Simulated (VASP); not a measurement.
# LiSi16 (a cell with a defect) in VASP: relaxation of the atoms with PBEsol

Aim: the relaxation of the atoms of LiSi16 (a cell with a defect) with PBEsol.

All numbers are computed with VASP 6.6.1; they aren't measurements. Logs are shortened: lines on timing, memory, paths and dates and some standing lists are left out, and cuts for length are marked.

### Step 1. The cell of the first run

The cell holds a defect, 17 atoms: a = 7.679 Å, b = 7.679 Å, c = 7.679 Å, α = 60.00°, β = 60.00°, γ = 60.00°.

### Step 2. Relaxation of the atoms, PBEsol

The input, INCAR:

```
SYSTEM = LiSi16
PREC = Accurate ; ENCUT = 520
EDIFF = 1E-7 ; ISMEAR = 0
SIGMA = 0.05 ; LREAL = Auto
LASPH = .TRUE. ; NELM = 100
ALGO = Normal ; ISIF = 2
LWAVE = .FALSE. ; LCHARG = .FALSE.
GGA = PS ; IBRION = 2
NSW = 80 ; EDIFFG = -0.03
NELECT = 66.0
```

The input, KPOINTS:

```
regular mesh
0
G
  2 2 2
  0 0 0
```

The input, POSCAR:

```
LiSi16
1.0
    0.0000000000      5.4300000000      5.4300000000
    5.4300000000      0.0000000000      5.4300000000
    5.4300000000      5.4300000000      0.0000000000
Si Li
16 1
Direct
    0.0000000000      0.0000000000      0.0000000000
    0.1250000000      0.1250000000      0.1250000000
    0.0000000000      0.0000000000      0.5000000000
    0.1250000000      0.1250000000      0.6250000000
    0.0000000000      0.5000000000      0.0000000000
    0.1250000000      0.6250000000      0.1250000000
    0.0000000000      0.5000000000      0.5000000000
    0.1250000000      0.6250000000      0.6250000000
    0.5000000000      0.0000000000      0.0000000000
    0.6250000000      0.1250000000      0.1250000000
    0.5000000000      0.0000000000      0.5000000000
    0.6250000000      0.1250000000      0.6250000000
    0.5000000000      0.5000000000      0.0000000000
    0.6250000000      0.6250000000      0.1250000000
    0.5000000000      0.5000000000      0.5000000000
    0.6250000000      0.6250000000      0.6250000000
    0.8797664000      0.3721965000      0.3717458000
```

Potentials or basis: VASP PAW PBE potentials, release 64 (Si, Li_sv).

The run is started by

```bash
$ cat potpaw_PBE.64/Si/POTCAR potpaw_PBE.64/Li_sv/POTCAR > POTCAR
$ mpirun -np 1 vasp_std > vasp.out
```

OUTCAR:

```text
SYSTEM = LiSi16
   PREC = Accurate
   ENCUT = 520
   EDIFF = 1E-7
   ISMEAR = 0
   LREAL = Auto
   LASPH = .TRUE.
   NELM = 100
   ISIF = 2
   GGA = PS
   IBRION = 2
   NSW = 80
   EDIFFG = -0.03
   NELECT = 66.0

 ion  position               nearest neighbor table
   1  0.000  0.000  0.000-   2 2.35   4 2.35   6 2.35  10 2.35
   2  0.125  0.125  0.125-   1 2.35   3 2.35   5 2.35   9 2.35  17 2.68
   3  0.000  0.000  0.500-  17 2.33   4 2.35   8 2.35  12 2.35   2 2.35
   4  0.125  0.125  0.625-   1 2.35   3 2.35   7 2.35  11 2.35  17 2.71
   5  0.000  0.500  0.000-  17 2.33   6 2.35   8 2.35  14 2.35   2 2.35
   6  0.125  0.625  0.125-   1 2.35   5 2.35   7 2.35  13 2.35  17 2.70
   7  0.000  0.500  0.500-   4 2.35   6 2.35   8 2.35  16 2.35  17 2.36
   8  0.125  0.625  0.625-   3 2.35   5 2.35   7 2.35  15 2.35
   9  0.500  0.000  0.000-   2 2.35  10 2.35  12 2.35  14 2.35
  10  0.625  0.125  0.125-   1 2.35   9 2.35  11 2.35  13 2.35
  11  0.500  0.000  0.500-   4 2.35  10 2.35  12 2.35  16 2.35
  12  0.625  0.125  0.625-   3 2.35   9 2.35  11 2.35  15 2.35  17 2.73
  13  0.500  0.500  0.000-   6 2.35  10 2.35  14 2.35  16 2.35
  14  0.625  0.625  0.125-   5 2.35   9 2.35  13 2.35  15 2.35  17 2.72
  15  0.500  0.500  0.500-   8 2.35  12 2.35  14 2.35  16 2.35  17 2.38
  16  0.625  0.625  0.625-   7 2.35  11 2.35  13 2.35  15 2.35  17 2.75
  17  0.880  0.372  0.372-   5 2.33   3 2.33   7 2.36  15 2.38   2 2.68   6 2.70   4 2.71  14 2.72
                            12 2.73  16 2.75

  LATTYP: Found a face centered cubic cell.
 ALAT       =    10.8600000000

  Lattice vectors:

 A1 = (   0.0000000000,   5.4300000000,   5.4300000000)
 A2 = (   5.4300000000,   0.0000000000,   5.4300000000)
 A3 = (   5.4300000000,   5.4300000000,   0.0000000000)

Analysis of symmetry for initial positions (statically):
=====================================================================
 Subroutine PRICEL returns:
 Original cell was already a primitive cell.

 Routine SETGRP: Setting up the symmetry group for a
 face centered cubic supercell.

 Subroutine GETGRP returns: Found  1 space group operations
 (whereof  1 operations were pure point group operations)
 out of a pool of 48 trial point group operations.

The static configuration has the point symmetry C_1 .

Analysis of symmetry for dynamics (positions and initial velocities):
=====================================================================
 Subroutine PRICEL returns:
 Original cell was already a primitive cell.

 Routine SETGRP: Setting up the symmetry group for a
 face centered cubic supercell.

 Subroutine GETGRP returns: Found  1 space group operations
 (whereof  1 operations were pure point group operations)
[... 107 lines left out ...]
   ISTART =      0    job   : 0-new  1-cont  2-samecut
   ICHARG =      2    charge: 1-file 2-atom 10-const
   ISPIN  =      1    spin polarized calculation?
   LNONCOLLINEAR =      F non collinear calculations
   LSORBIT =      F    spin-orbit coupling
   LASPH  =      T    aspherical Exc in radial PAW
   ENCUT  =  520.0 eV  38.22 Ry    6.18 a.u.  14.28 14.28 14.28*2*pi/ulx,y,z
   NELM   =    100;   NELMIN=  2; NELMDL= -5     # of ELM steps
   EDIFF  = 0.1E-06   stopping-criterion for ELM
   LREAL  =      T    real-space projection
   EDIFFG = -.3E-01   stopping-criterion for IOM
   NSW    =     80    number of steps for IOM
   IBRION =      2    ionic relax: 0-MD 1-quasi-New 2-CG
   NFREE  =      1    steps in history (QN), initial steepest desc. (CG)
   ISIF   =      2    stress and relaxation
   ISYM   =      2    0-nonsym 1-usesym 2-fastsym
   POTIM  = 0.5000    time-step for ionic-motion
   TEBEG  =    0.0;   TEEND  =   0.0 temperature during run
   PSTRESS=    0.0 pullay stress
   NELECT =      66.0000    total number of electrons
   NUPDOWN=      -1.0000    fix difference up-down
   EMIN   =  10.00;   EMAX   =-10.00  energy-range for DOS
   EFERMI =   0.00;   METHOD = LEGACY
   ISMEAR =     0;   SIGMA  =   0.05  broadening in eV -4-tet -1-fermi 0-gaus
   EFERMI_NEDOS =   21; number of points for ismear=-14 and -15
   IALGO  =     38    algorithm
   IMIX   =      4    mixing-type and parameters
     AMIX     =   0.40;   BMIX     =  1.00
     AMIX_MAG =   1.60;   BMIX_MAG =  1.00
  volume/ion in A,a.u.               =      18.84       127.11
  Fermi-wavevector in a.u.,A,eV,Ry     =   0.967044  1.827449 12.723821  0.935174
  Thomas-Fermi vector in A             =   2.096897
   LORBIT       =      0    0 simple, 1 ext, 2 COOP (PROOUT), +10 PAW based schemes
   GGA     = PS    functional components
   LHFCALC =     F    Hartree Fock is set to
   AEXX    =    0.0000 exact exchange contribution
   IVDW    =     0    specifies the selected vdW correction
   LEPSILON=     F    determine dielectric tensor
   LRPA    =     F    only Hartree local field effects (RPA)
 conjugate gradient relaxation of ions
 non-spin polarized calculation
 Gauss-broadening in eV      SIGMA  =   0.05
  energy-cutoff  :      520.00
  volume of cell :      320.21
 maximum number of plane-waves:      8646
 NGX is ok and might be reduce to    60

--------------------------------------- Ionic step        1  -------------------------------------------

 number of electron      66.0000004 magnetization

 Free energy of the ion-electron system (eV)
  ---------------------------------------------------
  ext. energy  EPLUGINS =         0.00000000
  ---------------------------------------------------
  free energy    TOTEN  =       -98.64783599 eV

  energy without entropy =      -98.64783599  energy(sigma->0) =      -98.64783599

------------------------ aborting loop because EDIFF is reached ----------------------------------------

  FORCE on cell =-STRESS in cart. coord.  units (eV):
  Direction    XX          YY          ZZ          XY          YZ          ZX
  --------------------------------------------------------------------------------------
  -------------------------------------------------------------------------------------
  Total       -4.4096380     -4.4143785     -4.4151060      0.0610877     -0.1958983      0.0457402
  in kB      -22.0639890    -22.0877086    -22.0913488      0.3056573     -0.9801936      0.2288651
  external PRESSURE =     -22.0810155 kB  Pullay stress =       0.0000000 kB
[... 344 lines left out ...]
--------------------------------------- Ionic step        8  -------------------------------------------

 number of electron      65.9999998 magnetization

 Free energy of the ion-electron system (eV)
  ---------------------------------------------------
  ext. energy  EPLUGINS =         0.00000000
  ---------------------------------------------------
  free energy    TOTEN  =       -98.75971654 eV

  energy without entropy =      -98.75971654  energy(sigma->0) =      -98.75971654

 E-fermi :   6.2641     XC(G=0):  -9.5854

 val. band max:        6.0069064982   @ k =   0.0000   0.0000   0.0000
 cond. band min:       6.5220398354   @ k =   0.0000   0.0000   0.0000
 fundamental gap:      0.5151333372
 Fermi energy:         6.2641140834

 k-point     1 :       0.0000    0.0000    0.0000
  band No.  band energies     occupation
      1     -39.7494      2.00000
      2      -5.9907      2.00000
      3      -3.7221      2.00000
      4      -3.6609      2.00000
      5      -3.6607      2.00000
      6      -3.6606      2.00000
[... 393 lines left out ...]
  FREE ENERGIE OF THE ION-ELECTRON SYSTEM (eV)
  ---------------------------------------------------
  free  energy   TOTEN  =       -98.7597165375 eV

  energy  without entropy=      -98.7597165375  energy(sigma->0) =      -98.75971654

 reached required accuracy - stopping structural energy minimisation
```

Run time: 21 min. Hardware: 1 thread of Oxide Virtual Turin-like, shared host; peak memory 0.51 GiB.

What came out:

| Property | Result |
| --- | --- |
| Free energy | -98.7597 eV |
| Energy gained by relaxing | 6.6 meV/atom |
| Ionic steps | 8 |
| Largest force after relaxing | 0.027 eV/Å |

Forces on the atoms (eV/Å):
```
Si  -0.005  0.005  0.005
Si   0.005 -0.001  0.000
Si   0.004 -0.006  0.007
Si  -0.003 -0.008 -0.003
Si   0.006  0.009 -0.008
Si  -0.003 -0.004 -0.008
Si   0.003  0.008  0.008
Si  -0.018  0.003  0.005
Si  -0.004 -0.004 -0.004
Si   0.000  0.000  0.000
Si   0.002  0.002 -0.002
Si  -0.006  0.006  0.009
Si   0.002 -0.002  0.002
Si  -0.006  0.008  0.007
Si   0.014 -0.017 -0.016
Si  -0.010  0.003  0.003
Li   0.018 -0.005 -0.005
```

The path:
| step | energy change (eV) | largest force (eV/Å) | pressure (GPa) |
| --- | --- | --- | --- |
| 1 | 0.0000 | 0.9898 | -2.21 |
| 2 | -0.1094 | 0.0840 | -2.27 |
| 3 | -0.1095 | 0.0813 | -2.27 |
| 4 | -0.1112 | 0.0712 | -2.26 |
| 5 | -0.1113 | 0.0682 | -2.26 |
| 6 | -0.1116 | 0.0472 | -2.26 |
| 7 | -0.1117 | 0.0417 | -2.26 |
| 8 | -0.1119 | 0.0275 | -2.26 |

Final structure:
```xyz
17
Lattice="0.0000 5.4300 5.4300 5.4300 0.0000 5.4300 5.4300 5.4300 0.0000" Properties=species:S:1:pos:R:3 pbc="T T T"
Si    0.0090    5.4206    5.4207
Si    1.3348    1.3575    1.3576
Si    8.1171    2.7421    5.4034
Si    4.0716    4.0945    1.3568
Si    8.1168    5.4031    2.7425
Si    4.0715    1.3567    4.0946
Si    5.4534    2.7394    2.7395
Si    6.7825    4.0737    4.0741
Si    0.0087    2.7242    2.7243
Si    1.3579    4.0724    4.0724
Si    2.7060    5.4215    2.7238
Si    4.0711    6.7888    4.0510
Si    2.7060    2.7238    5.4215
Si    4.0710    4.0510    6.7889
Si    5.4512    5.4082    5.4082
Si    6.8085    6.7881    6.7881
Li    4.0623    6.7902    6.7908
```

Levels at points of the mesh, in eV from the Fermi level:
| k point | band 30 | band 31 | band 32 | band 33 | band 34 | band 35 | band 36 | band 37 |
| --- | --- | --- | --- | --- | --- | --- | --- | --- |
| (0.00, 0.00, 0.00) | -1.39 | -0.26 | -0.26 | -0.26 | 0.26 | 0.26 | 0.26 | 0.33 |
| (0.50, 0.00, 0.00) | -1.08 | -1.08 | -0.99 | -0.99 | 0.84 | 1.03 | 1.03 | 1.22 |
| (0.00, 0.50, 0.00) | -1.08 | -1.08 | -0.99 | -0.99 | 0.84 | 1.03 | 1.03 | 1.22 |
| (0.00, 0.00, 0.50) | -1.08 | -1.08 | -0.99 | -0.99 | 0.84 | 1.03 | 1.03 | 1.22 |
| (0.50, 0.50, 0.50) | -1.08 | -1.08 | -0.99 | -0.99 | 0.84 | 1.03 | 1.03 | 1.22 |
| (0.50, 0.50, 0.00) | -1.63 | -1.63 | -1.58 | -1.54 | 0.71 | 0.78 | 1.85 | 1.96 |
| (0.00, 0.50, 0.50) | -1.63 | -1.63 | -1.58 | -1.54 | 0.71 | 0.78 | 1.85 | 1.96 |
| (0.50, 0.00, 0.50) | -1.63 | -1.63 | -1.58 | -1.54 | 0.71 | 0.78 | 1.85 | 1.96 |

Caveat: the k points lie up to 0.50 Å⁻¹ apart; the cell carries a net charge on a neutralising background, which shifts energy and pressure; the cell is charged against a uniform background, so pressure and absolute levels hang on convention; the cutoff is under 1.25 times the usual one of these potentials, so pressure, stress and relaxed cells hold a basis-set (Pulay) error; the PAW data sets were made with another functional, which shifts forces and pressure a little.
